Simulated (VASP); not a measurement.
# ZnS (Cc) in VASP: notebook, part 2 of 2

VASP 6.6.1.

### 4 Single point, r2SCAN (all Zn atoms moved -0.250 Å, as atom 1 along Cartesian [1 0 0])

File POSCAR:

```
ZnS
1.0
    3.8109987816      0.0000000000      0.0000000000
   -1.9054993908      3.3004217586      0.0000000000
    0.0000000000      0.0000000000      6.2340000000
Zn S
2 2
Direct
    0.2677337322      0.6666666667      0.0000000000
    0.6010670655      0.3333333333      0.5000000000
    0.3333333333      0.6666666667      0.3850000000
    0.6666666667      0.3333333333      0.8850000000
```

File INCAR.step1:

```
SYSTEM = ZnS
PREC = Accurate
ENCUT = 520
ISMEAR = 0
SIGMA = 0.05
LREAL = .FALSE.
LASPH = .TRUE.
NELM = 80
NBANDS = 26
GGA = PE
ALGO = Normal
EDIFF = 1E-4
LWAVE = .TRUE.
LCHARG = .FALSE.
```

File INCAR.step2:

```
SYSTEM = ZnS
PREC = Accurate
ENCUT = 520
EDIFF = 1E-6
ISMEAR = 0
SIGMA = 0.05
LREAL = .FALSE.
LASPH = .TRUE.
NELM = 80
ALGO = Normal
ISIF = 2
LWAVE = .FALSE.
LCHARG = .FALSE.
METAGGA = R2SCAN
LMIXTAU = .TRUE.
NBANDS = 26
ISTART = 1
```

File KPOINTS:

```
Automatic mesh
0
G
  6 6 4
  0 0 0
```

Potentials or basis: VASP PAW PBE potentials, release 64 (Zn, S).

Command:

```
cat potpaw_PBE.64/Zn/POTCAR potpaw_PBE.64/S/POTCAR > POTCAR
cp INCAR.step1 INCAR
mpirun -np 1 vasp_std > vasp.out
cp INCAR.step2 INCAR
mpirun -np 1 vasp_std > vasp.out
```

OUTCAR:

```text
SYSTEM = ZnS
   PREC = Accurate
   ENCUT = 520
   EDIFF = 1E-6
   ISMEAR = 0
   LREAL = .FALSE.
   LASPH = .TRUE.
   NELM = 80
   ISIF = 2
   METAGGA = R2SCAN
   ISTART = 1

 ion  position               nearest neighbor table
   1  0.268  0.667  0.000-   4 2.11   4 2.33   3 2.41   4 2.52
   2  0.601  0.333  0.500-   3 2.11   3 2.33   4 2.41   3 2.52
   3  0.333  0.667  0.385-   2 2.11   2 2.33   1 2.41   2 2.52
   4  0.667  0.333  0.885-   1 2.11   1 2.33   2 2.41   1 2.52

  LATTYP: Found a hexagonal cell.
 ALAT       =     3.8109987816
 C/A-ratio  =     1.6357916539

  Lattice vectors:

 A1 = (   3.8109987816,   0.0000000000,   0.0000000000)
 A2 = (  -1.9054993908,   3.3004217586,   0.0000000000)
 A3 = (   0.0000000000,   0.0000000000,   6.2340000000)

Analysis of symmetry for initial positions (statically):
=====================================================================
 Subroutine PRICEL returns:
 Original cell was already a primitive cell.

 Routine SETGRP: Setting up the symmetry group for a
 hexagonal supercell.

 Subroutine GETGRP returns: Found  2 space group operations
 (whereof  1 operations were pure point group operations)
 out of a pool of 24 trial point group operations.

The static configuration has the point symmetry C_1 .
 The point group associated with its full space group is C_1h.

Analysis of symmetry for dynamics (positions and initial velocities):
=====================================================================
 Subroutine PRICEL returns:
 Original cell was already a primitive cell.

 Routine SETGRP: Setting up the symmetry group for a
 hexagonal supercell.

 Subroutine GETGRP returns: Found  2 space group operations
 (whereof  1 operations were pure point group operations)
 out of a pool of 24 trial point group operations.

The dynamic configuration has the point symmetry C_1 .
 The point group associated with its full space group is C_1h.

 Subroutine INISYM returns: Found  2 space group operations
 (whereof  1 operations are pure point group operations),
[... 119 lines left out ...]
     AMIX     =   0.40;   BMIX     =  1.00
     AMIX_MAG =   1.60;   BMIX_MAG =  1.00
  volume/ion in A,a.u.               =      19.60       132.29
  Fermi-wavevector in a.u.,A,eV,Ry     =   1.262944  2.386617 21.701656  1.595027
  Thomas-Fermi vector in A             =   2.396326
   LORBIT       =      0    0 simple, 1 ext, 2 COOP (PROOUT), +10 PAW based schemes
   METAGGA = R2SCAN    functional components
   LHFCALC =     F    Hartree Fock is set to
   AEXX    =    0.0000 exact exchange contribution
   IVDW    =     0    specifies the selected vdW correction
   LEPSILON=     F    determine dielectric tensor
   LRPA    =     F    only Hartree local field effects (RPA)
 non-spin polarized calculation
 Gauss-broadening in eV      SIGMA  =   0.05
  energy-cutoff  :      520.00
  volume of cell :       78.41
 maximum number of plane-waves:      2133
   NGX = 15   NGY = 15   NGZ = 23

 number of electron      35.9999987 magnetization

 Free energy of the ion-electron system (eV)
  ---------------------------------------------------
  ext. energy  EPLUGINS =         0.00000000
  ---------------------------------------------------
  free energy    TOTEN  =       -37.24669274 eV

  energy without entropy =      -37.24669274  energy(sigma->0) =      -37.24669274

 E-fermi :   2.2649     XC(G=0): -10.2991

 val. band max:        1.9765800711   @ k =   0.0000   0.0000   0.0000
 cond. band min:       4.7353268736   @ k =   0.0000   0.0000   0.0000
 fundamental gap:      2.7587468025
 Fermi energy:         2.2648924315

 k-point     1 :       0.0000    0.0000    0.0000
  band No.  band energies     occupation
      1     -11.9095      2.00000
      2     -10.9822      2.00000
      3      -4.8922      2.00000
      4      -4.8755      2.00000
      5      -4.7128      2.00000
      6      -4.6514      2.00000
[... 685 lines left out ...]
     25      10.8866      0.00000
     26      11.7320      0.00000

 [... further k-points ...]

------------------------ aborting loop because EDIFF is reached ----------------------------------------

  FORCE on cell =-STRESS in cart. coord.  units (eV):
  Direction    XX          YY          ZZ          XY          YZ          ZX
  --------------------------------------------------------------------------------------
  -------------------------------------------------------------------------------------
  Total        2.9084329      1.3970390     -0.2061844      0.0000000      0.0000000      2.0974796
  in kB       59.4284750     28.5459208     -4.2129982      0.0000000      0.0000000     42.8581364
  external PRESSURE =      27.9204659 kB  Pullay stress =       0.0000000 kB

 VOLUME and BASIS-vectors are now :
 -----------------------------------------------------------------------------
  energy-cutoff  :      520.00
  volume of cell :       78.41
      direct lattice vectors                 reciprocal lattice vectors
     3.810998782  0.000000000  0.000000000     0.262398405  0.151495789  0.000000000
    -1.905499391  3.300421759  0.000000000     0.000000000  0.302991579  0.000000000
     0.000000000  0.000000000  6.234000000     0.000000000  0.000000000  0.160410651

 POSITION                                       TOTAL-FORCE (eV/Angst)
 -----------------------------------------------------------------------------------
     -0.25000      2.20028      0.00000         1.888621      0.684743      0.754876
      1.65550      1.10014      3.11700         1.888621     -0.684743      0.754876
     -0.00000      2.20028      2.40009        -1.888621      0.743705     -0.754876
      1.90550      1.10014      5.51709        -1.888621     -0.743705     -0.754876
 -----------------------------------------------------------------------------------
    total drift:                               -0.020178      0.000172     -0.002723

  FREE ENERGIE OF THE ION-ELECTRON SYSTEM (eV)
  ---------------------------------------------------
  free  energy   TOTEN  =       -37.2466927416 eV

  energy  without entropy=      -37.2466927416  energy(sigma->0) =      -37.24669274
```

OUTCAR.step1:

```text
SYSTEM = ZnS
   PREC = Accurate
   ENCUT = 520
   ISMEAR = 0
   LREAL = .FALSE.
   LASPH = .TRUE.
   NELM = 80
[... 926 lines left out ...]
      1.65550      1.10014      3.11700         1.896217     -0.690676      0.752609
     -0.00000      2.20028      2.40009        -1.896217      0.731388     -0.752609
      1.90550      1.10014      5.51709        -1.896217     -0.731388     -0.752609
 -----------------------------------------------------------------------------------
    total drift:                                0.001899     -0.000011      0.001507

  FREE ENERGIE OF THE ION-ELECTRON SYSTEM (eV)
  ---------------------------------------------------
  free  energy   TOTEN  =       -13.1976226503 eV

  energy  without entropy=      -13.1976226503  energy(sigma->0) =      -13.19762265
```

OSZICAR.step1:

```text
N       E                     dE             d eps       ncg     rms          rms(c)
DAV:   1     0.249261883798E+03    0.24926E+03   -0.17033E+04  2446   0.168E+03
DAV:   2     0.115504322984E+02   -0.23771E+03   -0.22735E+03  2476   0.354E+02
DAV:   3    -0.135064938068E+02   -0.25057E+02   -0.24793E+02  2930   0.114E+02
DAV:   4    -0.141369976117E+02   -0.63050E+00   -0.62910E+00  2816   0.182E+01
DAV:   5    -0.141464549447E+02   -0.94573E-02   -0.94550E-02  3028   0.220E+00    0.107E+01
DAV:   6    -0.132114900430E+02    0.93496E+00   -0.18318E+00  3728   0.395E+01    0.809E+00
DAV:   7    -0.132048808975E+02    0.66091E-02   -0.13761E+00  2586   0.707E+00    0.362E+00
DAV:   8    -0.131969975684E+02    0.78833E-02   -0.38790E-02  2902   0.166E+00    0.108E+00
DAV:   9    -0.131972751810E+02   -0.27761E-03   -0.10174E-02  3318   0.122E+00    0.248E-01
DAV:  10    -0.131974168890E+02   -0.14171E-03   -0.62248E-04  2844   0.346E-01    0.982E-02
DAV:  11    -0.131976222999E+02   -0.20541E-03   -0.28753E-04  2196   0.152E-01    0.590E-02
DAV:  12    -0.131976226503E+02   -0.35043E-06   -0.32770E-05  1358   0.897E-02
   1 F= -.13197623E+02 E0= -.13197623E+02  d E =-.262260E-13
```

Run time: 3.8 min. Hardware: 1 thread of Intel Xeon Platinum 8375C at 2.90GHz (Ice Lake), shared host; peak memory 0.25 GiB.

What came out:

* Free energy: -37.2467 eV
* Pressure: 2.8 GPa
* Largest force: 2.166 eV/Å
* Band gap on the k mesh: 2.76 eV

Forces in eV/Å, atoms in the order of the input:
```
Zn   1.889  0.685  0.755
Zn   1.889 -0.685  0.755
S   -1.889  0.744 -0.755
S   -1.889 -0.744 -0.755
```

Caveat: the cell differs from its parent crystal (all Zn atoms moved -0.250 Å, as atom 1 along Cartesian [1 0 0]); the stress differs along the axes, from -0 to 6 GPa; the PAW data sets were made with another functional, which shifts forces and pressure a little.

### 5 Single point, r2SCAN (all Zn atoms moved +0.125 Å, as atom 1 along Cartesian [1 0 0])

Changes to POSCAR since step 4:

```diff
@@ -8,4 +8,4 @@
 Direct
-    0.2677337322      0.6666666667      0.0000000000
-    0.6010670655      0.3333333333      0.5000000000
+    0.3661331339      0.6666666667      0.0000000000
+    0.6994664672      0.3333333333      0.5000000000
     0.3333333333      0.6666666667      0.3850000000
```

File INCAR.step1:

```
PREC = Accurate
ENCUT = 520
ISMEAR = 0
SIGMA = 0.05
LREAL = F
LASPH = T
NELM = 80
NBANDS = 26
GGA = PE
ALGO = Normal
EDIFF = 1E-4
LWAVE = T
LCHARG = F
```

File INCAR.step2:

```
PREC = Accurate
ENCUT = 520
EDIFF = 1E-6
ISMEAR = 0
SIGMA = 0.05
LREAL = F
LASPH = T
NELM = 80
ALGO = Normal
ISIF = 2
LWAVE = F
LCHARG = F
METAGGA = R2SCAN
LMIXTAU = T
NBANDS = 26
ISTART = 1
```

File KPOINTS:

```
regular mesh
0
Gamma
  6 6 4
```

Command:

```
cat potpaw_PBE.64/Zn/POTCAR potpaw_PBE.64/S/POTCAR > POTCAR
cp INCAR.step1 INCAR
mpirun -np 1 vasp_std > vasp.out
cp INCAR.step2 INCAR
mpirun -np 1 vasp_std > vasp.out
```

It took 3.5 min on 1 thread of Intel Xeon Platinum 8375C at 2.90GHz (Ice Lake), shared host; peak memory 0.25 GiB.

Results (log left out):

| Quantity | Value |
| --- | --- |
| Free energy | -37.5905 eV |
| Pressure | 0.8 GPa |
| Largest force | 0.984 eV/Å |
| Band gap on the k mesh | 2.78 eV |

Forces on the atoms (eV/Å):
```
Zn  -0.869  0.163  0.424
Zn  -0.869 -0.163  0.424
S    0.869  0.181 -0.424
S    0.869 -0.181 -0.424
```

Stress tensor (GPa, compression positive):
```
 2.13  0.00 -1.94
 0.00  1.32  0.00
-1.94  0.00 -0.95
```

Levels at points of the mesh, in eV from the valence-band top:
```tsv
k point	band 14	band 15	band 16	band 17	band 18	band 19	band 20	band 21	band 22	band 23
(0.00, 0.00, 0.00)	-0.96	-0.95	-0.09	-0.04	0.00	2.78	3.46	6.71	6.74	7.06
(0.50, 0.00, 0.00)	-4.26	-3.26	-2.35	-1.66	-1.04	3.91	4.76	5.46	7.56	7.95
(0.00, 0.50, 0.00)	-4.32	-3.29	-2.29	-1.69	-0.98	3.91	4.73	5.42	7.58	7.95
(0.00, 0.00, 0.50)	-2.83	-0.70	-0.70	-0.33	-0.33	4.02	4.02	6.88	6.88	7.30
(0.50, 0.00, 0.50)	-4.85	-1.82	-1.77	-1.63	-1.50	3.80	4.16	5.32	5.74	9.45
(0.00, 0.50, 0.50)	-5.02	-1.85	-1.85	-1.49	-1.49	3.97	3.97	5.51	5.51	9.56
```

Caveat: the cell differs from its parent crystal (all Zn atoms moved +0.125 Å, as atom 1 along Cartesian [1 0 0]); the PAW data sets were made with another functional, which shifts forces and pressure a little.

### 6 Single point, r2SCAN (all Zn atoms moved +0.438 Å, as atom 1 along Cartesian [1 0 0])

Changes to POSCAR since step 5:

```diff
@@ -8,4 +8,4 @@
 Direct
-    0.3661331339      0.6666666667      0.0000000000
-    0.6994664672      0.3333333333      0.5000000000
+    0.4481326353      0.6666666667      0.0000000000
+    0.7814659687      0.3333333333      0.5000000000
     0.3333333333      0.6666666667      0.3850000000
```

File INCAR.step1:

```
SYSTEM = ZnS
  PREC = Accurate
  ENCUT = 520
  ISMEAR = 0
  SIGMA = 0.05
  LREAL = .False.
  LASPH = .True.
  NELM = 100
  NBANDS = 26
  GGA = PE
  ALGO = Normal
  EDIFF = 1E-4
  LWAVE = .True.
  LCHARG = .False.
```

File INCAR.step2:

```
SYSTEM = ZnS
  PREC = Accurate
  ENCUT = 520
  EDIFF = 1E-6
  ISMEAR = 0
  SIGMA = 0.05
  LREAL = .False.
  LASPH = .True.
  NELM = 100
  ALGO = Normal
  ISIF = 2
  LWAVE = .False.
  LCHARG = .False.
  METAGGA = R2SCAN
  LMIXTAU = .True.
  NBANDS = 26
  ISTART = 1
```

File KPOINTS:

```
regular mesh
0
Gamma
  6 6 4
  0 0 0
```

Potentials or basis: VASP PAW PBE potentials, release 64 (Zn, S).

Command:

```
cat potpaw_PBE.64/Zn/POTCAR potpaw_PBE.64/S/POTCAR > POTCAR
cp INCAR.step1 INCAR
mpirun -np 1 vasp_std > vasp.out
cp INCAR.step2 INCAR
mpirun -np 1 vasp_std > vasp.out
```

OUTCAR:

```text
SYSTEM = ZnS
   PREC = Accurate
   ENCUT = 520
   EDIFF = 1E-6
   ISMEAR = 0
   LREAL = .False.
   LASPH = .True.
   NELM = 100
   ISIF = 2
   METAGGA = R2SCAN
   ISTART = 1

 ion  position               nearest neighbor table
   1  0.448  0.667  0.000-   4 1.97   4 2.36   3 2.44   4 2.69
   2  0.781  0.333  0.500-   3 1.97   3 2.36   4 2.44   3 2.69
   3  0.333  0.667  0.385-   2 1.97   2 2.36   1 2.44   2 2.69
   4  0.667  0.333  0.885-   1 1.97   1 2.36   2 2.44   1 2.69

  LATTYP: Found a hexagonal cell.
 ALAT       =     3.8109987816
 C/A-ratio  =     1.6357916539

  Lattice vectors:

 A1 = (   3.8109987816,   0.0000000000,   0.0000000000)
 A2 = (  -1.9054993908,   3.3004217586,   0.0000000000)
 A3 = (   0.0000000000,   0.0000000000,   6.2340000000)

Analysis of symmetry for initial positions (statically):
=====================================================================
 Subroutine PRICEL returns:
 Original cell was already a primitive cell.

 Routine SETGRP: Setting up the symmetry group for a
 hexagonal supercell.

 Subroutine GETGRP returns: Found  2 space group operations
[... 165 lines left out ...]
  ext. energy  EPLUGINS =         0.00000000
  ---------------------------------------------------
  free energy    TOTEN  =       -36.17687866 eV

  energy without entropy =      -36.17687866  energy(sigma->0) =      -36.17687866

 E-fermi :   2.1917     XC(G=0): -10.2838

 val. band max:        1.9857463574   @ k =   0.0000   0.0000   0.0000
 cond. band min:       4.7569961683   @ k =   0.0000   0.0000   0.0000
 fundamental gap:      2.7712498108
 Fermi energy:         2.1916611359

 k-point     1 :       0.0000    0.0000    0.0000
  band No.  band energies     occupation
      1     -12.0581      2.00000
      2     -11.1629      2.00000
      3      -5.2409      2.00000
      4      -5.2383      2.00000
      5      -5.0154      2.00000
      6      -4.8683      2.00000
[... 685 lines left out ...]
     25      10.7870      0.00000
     26      11.6799      0.00000

 [... further k-points ...]
[... 5 lines left out ...]
  --------------------------------------------------------------------------------------
  -------------------------------------------------------------------------------------
  Total        7.8088693      4.0286100      0.7528152      0.0000000      0.0000000     -4.5615076
  in kB      159.5598740     82.3172323     15.3823934      0.0000000      0.0000000    -93.2060136
  external PRESSURE =      85.7531665 kB  Pullay stress =       0.0000000 kB

 VOLUME and BASIS-vectors are now :
 -----------------------------------------------------------------------------
  energy-cutoff  :      520.00
  volume of cell :       78.41
      direct lattice vectors                 reciprocal lattice vectors
     3.810998782  0.000000000  0.000000000     0.262398405  0.151495789  0.000000000
    -1.905499391  3.300421759  0.000000000     0.000000000  0.302991579  0.000000000
     0.000000000  0.000000000  6.234000000     0.000000000  0.000000000  0.160410651

 POSITION                                       TOTAL-FORCE (eV/Angst)
 -----------------------------------------------------------------------------------
      0.43750      2.20028      0.00000        -3.931188      2.325992      1.786302
      2.34300      1.10014      3.11700        -3.931188     -2.325992      1.786302
     -0.00000      2.20028      2.40009         3.931188      2.449384     -1.786302
      1.90550      1.10014      5.51709         3.931188     -2.449384     -1.786302
 -----------------------------------------------------------------------------------
    total drift:                                0.005609     -0.000135      0.009596

  FREE ENERGIE OF THE ION-ELECTRON SYSTEM (eV)
  ---------------------------------------------------
  free  energy   TOTEN  =       -36.1768786554 eV

  energy  without entropy=      -36.1768786554  energy(sigma->0) =      -36.17687866
```

OUTCAR.step1:

```text
SYSTEM = ZnS
   PREC = Accurate
   ENCUT = 520
   ISMEAR = 0
   LREAL = .False.
   LASPH = .True.
   NELM = 100
[... 926 lines left out ...]
      2.34300      1.10014      3.11700        -3.911174     -2.303167      1.768078
     -0.00000      2.20028      2.40009         3.911174      2.417570     -1.768078
      1.90550      1.10014      5.51709         3.911174     -2.417570     -1.768078
 -----------------------------------------------------------------------------------
    total drift:                               -0.002855      0.000005      0.001560

  FREE ENERGIE OF THE ION-ELECTRON SYSTEM (eV)
  ---------------------------------------------------
  free  energy   TOTEN  =       -12.1328254545 eV

  energy  without entropy=      -12.1328254545  energy(sigma->0) =      -12.13282545
```

OSZICAR.step1:

```text
N       E                     dE             d eps       ncg     rms          rms(c)
DAV:   1     0.252105437664E+03    0.25211E+03   -0.17103E+04  2444   0.167E+03
DAV:   2     0.126017855247E+02   -0.23950E+03   -0.22927E+03  2528   0.356E+02
DAV:   3    -0.126272400827E+02   -0.25229E+02   -0.24980E+02  2958   0.115E+02
DAV:   4    -0.132614112723E+02   -0.63417E+00   -0.63271E+00  2866   0.182E+01
DAV:   5    -0.132711942382E+02   -0.97830E-02   -0.97801E-02  3006   0.225E+00    0.123E+01
DAV:   6    -0.121513708256E+02    0.11198E+01   -0.21438E+00  3528   0.435E+01    0.902E+00
DAV:   7    -0.121464694075E+02    0.49014E-02   -0.17906E+00  2622   0.809E+00    0.395E+00
DAV:   8    -0.121328141796E+02    0.13655E-01   -0.57410E-02  2798   0.184E+00    0.136E+00
DAV:   9    -0.121324960364E+02    0.31814E-03   -0.15074E-02  3278   0.120E+00    0.293E-01
DAV:  10    -0.121326307383E+02   -0.13470E-03   -0.85587E-04  2938   0.358E-01    0.109E-01
DAV:  11    -0.121328196928E+02   -0.18895E-03   -0.23161E-04  2230   0.182E-01    0.548E-02
DAV:  12    -0.121328254545E+02   -0.57617E-05   -0.52368E-05  1452   0.119E-01
   1 F= -.12132825E+02 E0= -.12132825E+02  d E =-.248661E-13
```

Run time: 3.6 min. Hardware: 1 thread of Intel Xeon Platinum 8375C at 2.90GHz (Ice Lake), shared host; peak memory 0.24 GiB.

Results:

| Property | Result |
| --- | --- |
| Free energy | -36.1769 eV |
| Pressure | 8.6 GPa |
| Largest force | 4.964 eV/Å |
| Band gap on the k mesh | 2.77 eV |

Forces on the atoms (eV/Å):
```
Zn  -3.931  2.326  1.786
Zn  -3.931 -2.326  1.786
S    3.931  2.449 -1.786
S    3.931 -2.449 -1.786
```

Caveat: the cell differs from its parent crystal (all Zn atoms moved +0.438 Å, as atom 1 along Cartesian [1 0 0]); the stress differs along the axes, from 2 to 16 GPa; the PAW data sets were made with another functional, which shifts forces and pressure a little.

### 7 Summary

```csv
cell,gap on the mesh (eV),pressure (GPa),largest force (eV/Å)
"as given, atomic positions A",2.76,11.3,6.27
"as given, atomic positions B",2.76,6.2,3.86
"as given, atomic positions C",2.76,2.8,2.17
"as given, atomic positions D",2.78,0.8,0.98
"as given, atomic positions E",2.77,8.6,4.96
```

Alike in all rows: task single point; level r2SCAN; potentials or basis VASP PAW PBE potentials, release 64 (Zn, S); no spin polarisation; k mesh 6 × 6 × 4; cutoff (eV) 520; smearing gaussian 0.05 eV.

Caveats: the PAW data sets were made with another functional, which shifts forces and pressure a little; the stress differs along the axes, from 3 to 20 GPa (at least some runs); the stress differs along the axes, from 1 to 12 GPa (at least some runs); the stress differs along the axes, from -0 to 6 GPa (at least some runs); the stress differs along the axes, from 2 to 16 GPa (at least some runs).

Total energies depend on the potentials used, so only differences within one code and one set of settings carry meaning.
